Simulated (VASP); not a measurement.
# AlCo (R3m) in VASP: a series of runs

AlCo is run at these levels: PBE, PBE+D3(BJ); tasks: single point.

All numbers are computed with VASP 6.6.1; they aren't measurements. Logs are shortened: lines on timing, memory, paths and dates and some standing lists are left out, and cuts for length are marked.

**1. The cell of the first run**

Symmetry: R3m, No. 160, trigonal system. The conventional cell has a = 4.033 Å, b = 4.033 Å, c = 4.940 Å, α = 90.00°, β = 90.00°, γ = 120.00°. Within 3.2 Å of Al (site symmetry 3m) lie 8 Co at 2.43 to 2.51 Å and 6 Al at 2.85 Å. Co (site symmetry 3m) has 8 Al at 2.43 to 2.51 Å and 6 Co at 2.85 Å within 3.2 Å.

**2. Single point, PBE**

The input, INCAR:

```
SYSTEM = AlCo
  PREC = Accurate
  ENCUT = 520
  EDIFF = 1E-6
  ISMEAR = 0
  SIGMA = 0.15
  LREAL = .FALSE.
  LASPH = .TRUE.
  NELM = 60
  ALGO = Fast
  ISIF = 2
  LWAVE = .FALSE.
  LCHARG = .FALSE.
  GGA = PE
  NBANDS = 13
```

The input, KPOINTS:

```
regular mesh
0
G
  22 22 22
  0 0 0
```

The input, POSCAR:

```
AlCo
1.0
    2.8519024094      0.0000000000      0.0000000000
    0.0000000000      2.8519024094      0.0000000000
    0.0000000000      0.0000000000      2.8519024094
Al Co
1 1
Direct
    0.0000000000      0.0000000000      0.0000000000
    0.4924083534      0.4924083534      0.4924083534
```

Potentials or basis: VASP PAW PBE potentials, release 64 (Al, Co).

Command:

```sh
cat potpaw_PBE.64/Al/POTCAR potpaw_PBE.64/Co/POTCAR > POTCAR
mpirun -np 1 vasp_std > vasp.out
```

OUTCAR:

```text
SYSTEM = AlCo
   PREC = Accurate
   ENCUT = 520
   EDIFF = 1E-6
   ISMEAR = 0
   LREAL = .FALSE.
   LASPH = .TRUE.
   NELM = 60
   ISIF = 2
   GGA = PE

 ion  position               nearest neighbor table
   1  0.000  0.000  0.000-   2 2.43   2 2.46   2 2.46   2 2.46   2 2.48   2 2.48   2 2.48   2 2.51

   2  0.492  0.492  0.492-   1 2.43   1 2.46   1 2.46   1 2.46   1 2.48   1 2.48   1 2.48   1 2.51

  LATTYP: Found a simple cubic cell.
 ALAT       =     2.8519024094

  Lattice vectors:

 A1 = (   2.8519024094,   0.0000000000,   0.0000000000)
 A2 = (   0.0000000000,   2.8519024094,   0.0000000000)
 A3 = (   0.0000000000,   0.0000000000,   2.8519024094)

Analysis of symmetry for initial positions (statically):
=====================================================================
 Subroutine PRICEL returns:
 Original cell was already a primitive cell.

 Routine SETGRP: Setting up the symmetry group for a
 simple cubic supercell.

 Subroutine GETGRP returns: Found  6 space group operations
 (whereof  6 operations were pure point group operations)
 out of a pool of 48 trial point group operations.

The static configuration has the point symmetry C_3v.

Analysis of symmetry for dynamics (positions and initial velocities):
=====================================================================
 Subroutine PRICEL returns:
 Original cell was already a primitive cell.

 Routine SETGRP: Setting up the symmetry group for a
 simple cubic supercell.

 Subroutine GETGRP returns: Found  6 space group operations
 (whereof  6 operations were pure point group operations)
 out of a pool of 48 trial point group operations.

The dynamic configuration has the point symmetry C_3v.

 Subroutine INISYM returns: Found  6 space group operations
 (whereof  6 operations are pure point group operations),
 and found     1 'primitive' translations

----------------------------------------------------------------------------------------

                                     Primitive cell

  volume of cell :      23.1955

  direct lattice vectors                    reciprocal lattice vectors
     2.851902409  0.000000000  0.000000000     0.350643134  0.000000000  0.000000000
     0.000000000  2.851902409  0.000000000     0.000000000  0.350643134  0.000000000
     0.000000000  0.000000000  2.851902409     0.000000000  0.000000000  0.350643134

  length of vectors
     2.851902409  2.851902409  2.851902409     0.350643134  0.350643134  0.350643134

  position of ions in fractional coordinates (direct lattice)
[... 90 lines left out ...]
   NELECT =      12.0000    total number of electrons
   NUPDOWN=      -1.0000    fix difference up-down
   EMIN   =  10.00;   EMAX   =-10.00  energy-range for DOS
   EFERMI =   0.00;   METHOD = LEGACY
   ISMEAR =     0;   SIGMA  =   0.15  broadening in eV -4-tet -1-fermi 0-gaus
   EFERMI_NEDOS =   21; number of points for ismear=-14 and -15
   IALGO  =     68    algorithm
   IMIX   =      4    mixing-type and parameters
     AMIX     =   0.40;   BMIX     =  1.00
     AMIX_MAG =   1.60;   BMIX_MAG =  1.00
  volume/ion in A,a.u.               =      11.60        78.27
  Fermi-wavevector in a.u.,A,eV,Ry     =   1.314218  2.483511 23.499543  1.727168
  Thomas-Fermi vector in A             =   2.444486
   LORBIT       =      0    0 simple, 1 ext, 2 COOP (PROOUT), +10 PAW based schemes
   GGA     = PE    functional components
   LHFCALC =     F    Hartree Fock is set to
   AEXX    =    0.0000 exact exchange contribution
   IVDW    =     0    specifies the selected vdW correction
   LEPSILON=     F    determine dielectric tensor
   LRPA    =     F    only Hartree local field effects (RPA)
 non-spin polarized calculation
 RMM-DIIS sequential band-by-band and
 Gauss-broadening in eV      SIGMA  =   0.15
  energy-cutoff  :      520.00
  volume of cell :       23.20
 maximum number of plane-waves:       640
 NGX is ok and might be reduce to    24
   NGX = 11   NGY = 11   NGZ = 11

 number of electron      12.0000001 magnetization

 Free energy of the ion-electron system (eV)
  ---------------------------------------------------
  ext. energy  EPLUGINS =         0.00000000
  ---------------------------------------------------
  free energy    TOTEN  =       -11.98794781 eV

  energy without entropy =      -11.97850773  energy(sigma->0) =      -11.98322777

 E-fermi :  10.5358     XC(G=0): -12.2551

 val. band max:       10.5275688352   @ k =  -0.4091   0.4545   0.0909
 cond. band min:      10.5593103838   @ k =  -0.3636   0.5000   0.0909
 fundamental gap:      0.0317415486
 Fermi energy:        10.5357754662

 k-point     1 :       0.0000    0.0000    0.0000
  band No.  band energies     occupation
      1      -0.5128      2.00000
      2       7.5958      2.00000
      3       7.5958      2.00000
      4       9.7037      2.00000
      5       9.7062      2.00000
      6       9.7062      2.00000
      7      16.5020      0.00000
      8      16.5020      0.00000
      9      16.5066      0.00000
     10      19.2759      0.00000
     11      19.2759      0.00000
     12      25.6501      0.00000
     13      32.1214      0.00000
[... 354 lines left out ...]
  band No.  band energies     occupation
      1       0.9047      2.00000
      2       6.9891      2.00000
      3       7.9197      2.00000
      4       9.1436      2.00000
      5       9.1729      2.00000
      6       9.7496      2.00000
      7      11.7799      0.00000
      8      17.6354      0.00000
      9      18.3145      0.00000
     10      19.5729      0.00000
     11      23.3902      0.00000
     12      25.7974      0.00000
     13      26.2751      0.00000

 [... further k-points ...]

------------------------ aborting loop because EDIFF is reached ----------------------------------------

  FORCE on cell =-STRESS in cart. coord.  units (eV):
  Direction    XX          YY          ZZ          XY          YZ          ZX
  --------------------------------------------------------------------------------------
  -------------------------------------------------------------------------------------
  Total       -0.0285976     -0.0285976     -0.0285976      0.0115885      0.0115885      0.0115885
  in kB       -1.9753145     -1.9753145     -1.9753145      0.8004507      0.8004507      0.8004507
  external PRESSURE =      -1.9753145 kB  Pullay stress =       0.0000000 kB

 VOLUME and BASIS-vectors are now :
 -----------------------------------------------------------------------------
  energy-cutoff  :      520.00
  volume of cell :       23.20
      direct lattice vectors                 reciprocal lattice vectors
     2.851902409  0.000000000  0.000000000     0.350643134  0.000000000  0.000000000
     0.000000000  2.851902409  0.000000000     0.000000000  0.350643134  0.000000000
     0.000000000  0.000000000  2.851902409     0.000000000  0.000000000  0.350643134

 POSITION                                       TOTAL-FORCE (eV/Angst)
 -----------------------------------------------------------------------------------
      0.00000      0.00000      0.00000        -0.158035     -0.158035     -0.158035
      1.40430      1.40430      1.40430         0.158035      0.158035      0.158035
 -----------------------------------------------------------------------------------
    total drift:                                0.000038      0.000038      0.000034

  FREE ENERGIE OF THE ION-ELECTRON SYSTEM (eV)
  ---------------------------------------------------
  free  energy   TOTEN  =       -11.9879478126 eV

  energy  without entropy=      -11.9785077254  energy(sigma->0) =      -11.98322777
```

OSZICAR:

```text
N       E                     dE             d eps       ncg     rms          rms(c)
DAV:   1     0.362845237395E+02    0.36285E+02   -0.52070E+03 26909   0.972E+02
DAV:   2    -0.120359117134E+02   -0.48320E+02   -0.44073E+02 27959   0.172E+02
DAV:   3    -0.136297953319E+02   -0.15939E+01   -0.15824E+01 32440   0.360E+01
DAV:   4    -0.136541835163E+02   -0.24388E-01   -0.24381E-01 31175   0.404E+00
DAV:   5    -0.136550250887E+02   -0.84157E-03   -0.84155E-03 33318   0.813E-01    0.125E+01
RMM:   6    -0.164655357544E+02   -0.28105E+01   -0.16110E+01 31529   0.517E+01    0.186E+01
RMM:   7    -0.120128438419E+02    0.44527E+01   -0.48719E+00 28474   0.274E+01    0.257E+00
RMM:   8    -0.119982965541E+02    0.14547E-01   -0.34293E-02 29383   0.143E+00    0.107E+00
RMM:   9    -0.120066055186E+02   -0.83090E-02   -0.41146E-02 31611   0.177E+00    0.119E+00
RMM:  10    -0.119879617023E+02    0.18644E-01   -0.17685E-02 31153   0.179E+00    0.130E-01
RMM:  11    -0.119880883087E+02   -0.12661E-03   -0.78863E-04 34677   0.202E-01    0.123E-01
RMM:  12    -0.119879394244E+02    0.14888E-03   -0.32429E-04 37213   0.161E-01    0.189E-02
RMM:  13    -0.119879488262E+02   -0.94018E-05   -0.74471E-05 36687   0.617E-02    0.209E-02
RMM:  14    -0.119879471594E+02    0.16668E-05   -0.13407E-05 37153   0.318E-02    0.238E-03
RMM:  15    -0.119879478126E+02   -0.65322E-06   -0.38870E-06 29487   0.162E-02
   1 F= -.11987948E+02 E0= -.11983228E+02  d E =-.944009E-02
```

It took 2.4 min on 1 thread of Intel Xeon Platinum 8488C (Sapphire Rapids), shared host; peak memory 0.43 GiB.

What came out:

- Free energy: -11.9879 eV
- Pressure: -0.2 GPa
- Largest force: 0.274 eV/Å
- Band gap on the k mesh: zero (bands 6 and 7 overlap by 2.63 eV)

Forces in eV/Å, atoms in the order of the input:
```
Al  -0.158 -0.158 -0.158
Co   0.158  0.158  0.158
```

Levels at points of the mesh, in eV from the Fermi level:
```csv
k point,band 4,band 5,band 6,band 7,band 8,band 9
"(0.00, 0.00, 0.00)",-0.83,-0.83,-0.83,5.97,5.97,5.97
"(0.50, 0.00, 0.00)",-1.70,-1.70,-0.72,0.19,8.41,10.61
"(0.50, 0.50, 0.00)",-2.65,-1.49,-1.49,-0.23,2.43,3.45
"(0.50, 0.50, 0.50)",-0.19,-0.19,2.40,2.40,2.40,4.09
```

Caveat: the cell differs from its parent crystal (all Co atoms moved +0.037 Å, as atom 2 towards its neighbour atom 1 (Al) at 2.470 Å); the run has no spin polarisation.

**3. Single point, PBE+D3(BJ)**

The input, INCAR:

```
ALGO = Fast
EDIFF = 1E-6
ENCUT = 520
GGA = PE
ISIF = 2
ISMEAR = 0
IVDW = 12
LASPH = True
LCHARG = False
LREAL = False
LWAVE = False
NBANDS = 13
NELM = 60
PREC = Accurate
SIGMA = 0.15
```

The input, KPOINTS:

```
k-points
0
Gamma
  22 22 22
```

POSCAR, as its differences from that of step 2:

```diff
@@ -9,2 +9,2 @@
     0.0000000000      0.0000000000      0.0000000000
-    0.4924083534      0.4924083534      0.4924083534
+    0.5101221954      0.5101221954      0.5101221954
```

Potentials or basis: VASP PAW PBE potentials, release 64 (Al, Co).

Command:

```sh
cat potpaw_PBE.64/Al/POTCAR potpaw_PBE.64/Co/POTCAR > POTCAR
mpirun -np 1 vasp_std > vasp.out
```

OUTCAR:

```text
EDIFF = 1E-6
   ENCUT = 520
   GGA = PE
   ISIF = 2
   ISMEAR = 0
   IVDW = 12
   LASPH = True
   LREAL = False
   NELM = 60
   PREC = Accurate
 IVDW          = 12

 ion  position               nearest neighbor table
   1  0.000  0.000  0.000-   2 2.42   2 2.45   2 2.45   2 2.45   2 2.49   2 2.49   2 2.49   2 2.52

   2  0.510  0.510  0.510-   1 2.42   1 2.45   1 2.45   1 2.45   1 2.49   1 2.49   1 2.49   1 2.52

  LATTYP: Found a simple cubic cell.
 ALAT       =     2.8519024094

  Lattice vectors:

 A1 = (   2.8519024094,   0.0000000000,   0.0000000000)
 A2 = (   0.0000000000,   2.8519024094,   0.0000000000)
 A3 = (   0.0000000000,   0.0000000000,   2.8519024094)

Analysis of symmetry for initial positions (statically):
=====================================================================
 Subroutine PRICEL returns:
 Original cell was already a primitive cell.

 Routine SETGRP: Setting up the symmetry group for a
 simple cubic supercell.

 Subroutine GETGRP returns: Found  6 space group operations
 (whereof  6 operations were pure point group operations)
 out of a pool of 48 trial point group operations.

The static configuration has the point symmetry C_3v.

Analysis of symmetry for dynamics (positions and initial velocities):
=====================================================================
 Subroutine PRICEL returns:
 Original cell was already a primitive cell.

 Routine SETGRP: Setting up the symmetry group for a
 simple cubic supercell.

 Subroutine GETGRP returns: Found  6 space group operations
 (whereof  6 operations were pure point group operations)
 out of a pool of 48 trial point group operations.

The dynamic configuration has the point symmetry C_3v.

 Subroutine INISYM returns: Found  6 space group operations
 (whereof  6 operations are pure point group operations),
 and found     1 'primitive' translations

[... 121 lines left out ...]
   AEXX    =    0.0000 exact exchange contribution
   IVDW    =    12    specifies the selected vdW correction
   LEPSILON=     F    determine dielectric tensor
   LRPA    =     F    only Hartree local field effects (RPA)
 non-spin polarized calculation
 RMM-DIIS sequential band-by-band and
 Gauss-broadening in eV      SIGMA  =   0.15
  energy-cutoff  :      520.00
  volume of cell :       23.20
 maximum number of plane-waves:       640
 NGX is ok and might be reduce to    24
   NGX = 11   NGY = 11   NGZ = 11

 number of electron      12.0000001 magnetization

 Free energy of the ion-electron system (eV)
  ---------------------------------------------------
  ext. energy  EPLUGINS =         0.00000000
  ---------------------------------------------------
  free energy    TOTEN  =       -11.98395391 eV

  energy without entropy =      -11.97451580  energy(sigma->0) =      -11.97923485

 E-fermi :  10.5354     XC(G=0): -12.2548

 val. band max:       10.5272979418   @ k =  -0.4091   0.4545   0.0909
 cond. band min:      10.5588923514   @ k =  -0.3636   0.5000   0.0909
 fundamental gap:      0.0315944096
 Fermi energy:        10.5353578710

 k-point     1 :       0.0000    0.0000    0.0000
  band No.  band energies     occupation
      1      -0.5126      2.00000
      2       7.5946      2.00000
      3       7.5946      2.00000
      4       9.7016      2.00000
      5       9.7060      2.00000
      6       9.7060      2.00000
      7      16.5013      0.00000
      8      16.5013      0.00000
      9      16.5095      0.00000
     10      19.2779      0.00000
     11      19.2779      0.00000
     12      25.6410      0.00000
     13      32.1067      0.00000
[... 354 lines left out ...]
  band No.  band energies     occupation
      1       0.9049      2.00000
      2       6.9885      2.00000
      3       7.9183      2.00000
      4       9.1428      2.00000
      5       9.1723      2.00000
      6       9.7486      2.00000
      7      11.7797      0.00000
      8      17.6360      0.00000
      9      18.3163      0.00000
     10      19.5742      0.00000
     11      23.3873      0.00000
     12      25.7985      0.00000
     13      26.2760      0.00000

 [... further k-points ...]

------------------------ aborting loop because EDIFF is reached ----------------------------------------

 Edisp (eV)   -0.86686

 E8    (eV) :    -0.3851

  FORCE on cell =-STRESS in cart. coord.  units (eV):
  Direction    XX          YY          ZZ          XY          YZ          ZX
  --------------------------------------------------------------------------------------
  -------------------------------------------------------------------------------------
  Total      -0.91939    -0.91939    -0.91939     0.02059     0.02059     0.02059
  in kB     -63.50444   -63.50444   -63.50444     1.42218     1.42218     1.42218
  external pressure =      -63.50 kB  Pullay stress =        0.00 kB

 VOLUME and BASIS-vectors are now :
 -----------------------------------------------------------------------------
  energy-cutoff  :      520.00
  volume of cell :       23.20
      direct lattice vectors                 reciprocal lattice vectors
     2.851902409  0.000000000  0.000000000     0.350643134  0.000000000  0.000000000
     0.000000000  2.851902409  0.000000000     0.000000000  0.350643134  0.000000000
     0.000000000  0.000000000  2.851902409     0.000000000  0.000000000  0.350643134

 POSITION                                       TOTAL-FORCE (eV/Angst)
 -----------------------------------------------------------------------------------
      0.00000      0.00000      0.00000         0.210772      0.210772      0.210772
      1.45482      1.45482      1.45482        -0.210772     -0.210772     -0.210772
 -----------------------------------------------------------------------------------
    total drift:                               -0.000001     -0.000001     -0.000001

  FREE ENERGIE OF THE ION-ELECTRON SYSTEM (eV)
  ---------------------------------------------------
  free  energy   TOTEN  =       -12.8508188707 eV

  energy  without entropy=      -12.8413807598  energy(sigma->0) =      -12.84609982
```

OSZICAR:

```text
N       E                     dE             d eps       ncg     rms          rms(c)
DAV:   1     0.362294491021E+02    0.36229E+02   -0.52084E+03 27000   0.972E+02
DAV:   2    -0.120380655278E+02   -0.48268E+02   -0.43980E+02 27949   0.172E+02
DAV:   3    -0.136250864386E+02   -0.15870E+01   -0.15758E+01 32420   0.359E+01
DAV:   4    -0.136491665811E+02   -0.24080E-01   -0.24073E-01 31276   0.402E+00
DAV:   5    -0.136499956393E+02   -0.82906E-03   -0.82904E-03 33411   0.806E-01    0.125E+01
RMM:   6    -0.164560854268E+02   -0.28061E+01   -0.16097E+01 31533   0.516E+01    0.186E+01
RMM:   7    -0.120089507617E+02    0.44471E+01   -0.48691E+00 28487   0.274E+01    0.257E+00
RMM:   8    -0.119942996765E+02    0.14651E-01   -0.34381E-02 29428   0.143E+00    0.107E+00
RMM:   9    -0.120024793202E+02   -0.81796E-02   -0.40976E-02 31607   0.177E+00    0.119E+00
RMM:  10    -0.119839613993E+02    0.18518E-01   -0.17661E-02 31176   0.179E+00    0.129E-01
RMM:  11    -0.119840913039E+02   -0.12990E-03   -0.79036E-04 34694   0.203E-01    0.123E-01
RMM:  12    -0.119839454614E+02    0.14584E-03   -0.32139E-04 37324   0.160E-01    0.202E-02
RMM:  13    -0.119839549014E+02   -0.94401E-05   -0.72916E-05 36601   0.606E-02    0.199E-02
RMM:  14    -0.119839532084E+02    0.16931E-05   -0.12938E-05 37287   0.313E-02    0.225E-03
RMM:  15    -0.119839539065E+02   -0.69811E-06   -0.37466E-06 29116   0.157E-02
   1 F= -.12850819E+02 E0= -.12846100E+02  d E =-.943811E-02
```

stdout:

```text
POSCAR found type information on POSCAR AlCo
 POSCAR found :  2 types and       2 ions
 scaLAPACK will be used
 LDA part: xc-table for (Slater+PW92), standard interpolation
 POSCAR, INCAR and KPOINTS ok, starting setup
 FFT: planning ... GRIDC
 FFT: planning ... GRID_SOFT
 FFT: planning ... GRID
 WAVECAR not read
 entering main loop
```

Run time: 2.2 min. Hardware: 1 thread of Intel Xeon Platinum 8488C (Sapphire Rapids), shared host; peak memory 0.43 GiB.

What came out:

```
Free energy                : -12.8508 eV
Pressure                   : -6.4 GPa
Largest force              : 0.365 eV/Å
Band gap on the k mesh     : zero (bands 6 and 7 overlap by 2.62 eV)
Dispersion energy per atom : -0.433 eV
```

Forces in eV/Å, atoms in the order of the input:
```
Al   0.211  0.211  0.211
Co  -0.211 -0.211 -0.211
```

Stress tensor (GPa, compression positive):
```
-6.35  0.14  0.14
 0.14 -6.35  0.14
 0.14  0.14 -6.35
```

Caveat: the cell stands under tension; the run has no spin polarisation.

The gap in the log of VASP goes by the Fermi energy; the results here count the filled bands.